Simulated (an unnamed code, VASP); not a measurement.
**BN in VASP and in the unnamed code**

The input INCAR:

```
SYSTEM = BN
PREC = Accurate
ENCUT = 520
EDIFF = 1E-7
ISMEAR = 0
SIGMA = 0.05
LREAL = .FALSE.
LASPH = .TRUE.
NELM = 60
ALGO = Normal
ISIF = 2
LWAVE = .FALSE.
LCHARG = .TRUE.
GGA = CA
LELF = .TRUE.
LVHAR = .TRUE.
NBANDS = 16
```

Contents of KPOINTS:

```
Automatic mesh
0
G
  12 12 4
  0 0 0
```

The input POSCAR:

```
BN
1.0
    2.4859821395      0.0000000000      0.0000000000
   -1.2429910698      2.1529236862      0.0000000000
    0.0000000000      0.0000000000      6.9759144817
B N
2 2
Direct
    0.3333333333      0.6666666667      0.2500000000
    0.6666666667      0.3333333333      0.7500000000
    0.3333333333      0.6666666667      0.7500000000
    0.6666666667      0.3333333333      0.2500000000
```

Input for the unnamed code:

```yaml
crystal:
  lattice:
    - [2.4859821395, 0.0, 0.0]
    - [-1.2429910698, 2.1529236862, 0.0]
    - [0.0, 0.0, 6.9759144817]
  atoms:
    - { symbol: B, position: [0.3333333333, 0.6666666667, 0.25] }
    - { symbol: B, position: [0.6666666667, 0.3333333333, 0.75] }
    - { symbol: "N", position: [0.3333333333, 0.6666666667, 0.75] }
    - { symbol: "N", position: [0.6666666667, 0.3333333333, 0.25] }
basis:
  ecutwfc: 520.0
kpoints:
  mp_grid: { grid: [12, 12, 4] }
hamiltonian:
  xc: lda
  pseudopotentials: { kind: paw, paw: { folder: soft_1 } }
scf:
  occupations: { method: gaussian, width: 0.05 }
output:
  forces: true
  stress: true
  eigenvalues: true
```

Alike in both runs: task single point; functional LDA; k mesh 12 × 12 × 4; occupations gaussian, width 0.05 eV; no spin polarisation.

|  | VASP | unnamed code |
| --- | --- | --- |
| version | VASP 6.6.1 | unnamed code |
| potentials or method | VASP PAW LDA potentials, release 64 (B, N), cutoff 520 eV | scalar-relativistic, plane waves, PAW |
| valence electrons in the cell | 16 | 16 |

The unnamed code gave:

| Item | Value |
| --- | --- |
| gap on the k mesh at the Fermi level (eV) | 4.20 |
| least direct gap on the mesh (eV) | 4.57 |
| pressure (GPa) | 0.2 |
| traceless stress, the component that is largest in VASP (GPa) | -1.43 |

Problem. What did VASP give for the same quantities?

Solution. gap on the k mesh at the Fermi level (eV): 4.19; least direct gap on the mesh (eV): 4.56; pressure (GPa): 0.8; traceless stress, the component that is largest in VASP (GPa): -2.18.

LDA's correlation is that of Perdew and Zunger in VASP and of Perdew and Wang (1992) in the unnamed code.

How long it took:

- unnamed code: 1.6 s of wall time on 1 thread of an Intel Xeon 6975P-C (Granite Rapids), started by `dft run input.yaml --threads 1 --pin off --max-ram 2048MiB --backend cpu --events-out ev --progress --plain --runs-dir out`.

Each time is that of a single run on a shared host, so it is rough. A run may also have computed things that aren't shown. The unnamed code was a development build. These times show the scale of the cost.
